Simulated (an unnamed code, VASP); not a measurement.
# P: VASP beside the unnamed code

Contents of INCAR:

```
PREC = Accurate ; ENCUT = 600
EDIFF = 1E-7 ; ISMEAR = 0
SIGMA = 0.1 ; LREAL = F
LASPH = T ; NELM = 80
ALGO = Normal ; ISIF = 3
LWAVE = F ; LCHARG = F
GGA = PE ; IBRION = 2
NSW = 90 ; EDIFFG = -0.04
```

The input KPOINTS:

```
regular mesh
0
Gamma
  8 8 4
```

The input POSCAR:

```
P
1.0
    2.2127766300      0.0000000000      0.0000000000
    0.0000000000      2.2127766300      0.0000000000
    0.0000000000      0.0000000000      3.7833480700
P
1
Direct
    0.0000000000      0.0000000000      0.5000000000
```

Input for the unnamed code:

```yaml
crystal:
  lattice:
    - [2.21277663, 0.0, 0.0]
    - [0.0, 2.21277663, 0.0]
    - [0.0, 0.0, 3.78334807]
  atoms:
    - { symbol: P, position: [0.0, 0.0, 0.5] }
basis:
  ecutwfc: 420
kpoints:
  mp_grid: { grid: [8, 8, 4] }
hamiltonian:
  xc: pbe
scf:
  occupations: { method: gaussian, width: 0.1 }
  lower_state_search: "off"
output:
  forces: true
  stress: true
  eigenvalues: true
relax:
  adjacent_minimum: "off"
  f_tol: 0.04
  max_steps: 70
  cell: { stress_tol: 0.4 }
```

Alike in both runs: task relaxation of cell and atoms; functional PBE; k mesh 8 × 8 × 4; occupations gaussian, width 0.1 eV; no spin polarisation.

|  | VASP | unnamed code |
| --- | --- | --- |
| version | VASP 6.6.1 | unnamed code |
| potentials or method | VASP PAW PBE potentials, release 64 (P) | scalar-relativistic, plane waves, PAW |
| plane-wave cutoff (eV) | 600 | 420 |
| valence electrons in the cell | 5 | 5 |

|  | VASP | unnamed code | unnamed code less VASP |
| --- | --- | --- | --- |
| gap on the k mesh at the Fermi level, each at its own relaxed structure (eV) | none | none | - |
| relaxed volume (Å³/atom) | 14.64 | 14.68 | +0.040 |
| relaxed length of the cell vector where the two differ most in proportion (Å) | 2.578 | 2.581 | +0.0027 |

A gap of «none» marks a metal or a gap that the smearing closes.

The k mesh is coarse, so the values compare programs but aren't converged. Noted on VASP's run: the volume moved by over 15 %.

How long it took:

|  | VASP | unnamed code |
| --- | --- | --- |
| wall time | not given | 6.7 s |
| run on | 1 core | 1 thread |
| processor | AMD EPYC 9R45 (Zen 5) | Intel Xeon Platinum 8375C (Ice Lake) |
| launch command | `mpirun -np 1 vasp_std > vasp.out` | `dft run input.yaml --threads 1 --pin off --max-ram 2048MiB --backend cpu --events-out ev --progress --plain --runs-dir out` |

Each time is that of a single run on a shared host, so it is rough. The unnamed code's time covers its whole relaxation, of 11 steps. The unnamed code was a development build. These times show the scale of the cost.
